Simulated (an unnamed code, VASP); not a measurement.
## LaB6: VASP beside the unnamed code

```xyz
7
Lattice="4.1523 0.0000 0.0000 0.0000 4.1523 -0.0208 0.0000 -0.0208 4.1523" Properties=species:S:1:pos:R:3 pbc="T T T"
La    0.0000    0.0000    0.0000
B     0.8308    2.0658    2.0658
B     3.3216    2.0658    2.0658
B     2.0762    2.0720    0.8204
B     2.0762    2.0596    3.3112
B     2.0762    0.8204    2.0720
B     2.0762    3.3112    2.0596
```

Change from the starting cell: strain e4 = -0.01, atoms carried along.

Alike in both runs: task single point; functional r2SCAN; k mesh 8 × 8 × 8; occupations gaussian, width 0.05 eV; no spin polarisation.

|  | VASP | unnamed code |
| --- | --- | --- |
| version | VASP 6.6.1 | unnamed code |
| potentials or method | VASP PAW PBE potentials, release 64 (La, B) | scalar-relativistic, plane waves, PAW |
| plane-wave cutoff (eV) | 520 | 500 |
| valence electrons in the cell | 29 | 29 |

The unnamed code gave:

| Quantity | Value |
| --- | --- |
| gap on the k mesh at the Fermi level (eV) | none |
| pressure (GPa) | 0.0 |
| traceless stress, the component that is largest in VASP (GPa) | 1.40 |
| rms of the force components (eV/Å) | 0.038 |

Task: Which values does VASP return?

Result: gap on the k mesh at the Fermi level (eV): none; pressure (GPa): 0.0; traceless stress, the component that is largest in VASP (GPa): 1.40; rms of the force components (eV/Å): 0.041.

VASP's potentials were made for PBE, not for r2SCAN. Atom by atom the forces differ by 0.012 eV/Å (rms over components). A gap of «none» marks a metal or a gap that the smearing closes. With one functional, cell and mesh, what is left measures potentials, basis and numerics.

Neither program's run includes spin-orbit coupling.

Run times:

|  | VASP | unnamed code |
| --- | --- | --- |
| wall time | not given | 6.4 s |
| run on | 1 core | 4 threads |
| processor | Intel Xeon 6975P-C (Granite Rapids) | Arm Neoverse V2 |
| launch command | `mpirun -np 1 vasp_std > vasp.out` | `dft run input.yaml --threads 4 --pin off --max-ram 8192MiB --backend cpu --events-out ev --progress --plain --runs-dir out` |

Each time is that of a single run on a shared host, so it is rough. A run may also have computed things that aren't shown. The unnamed code was a development build.
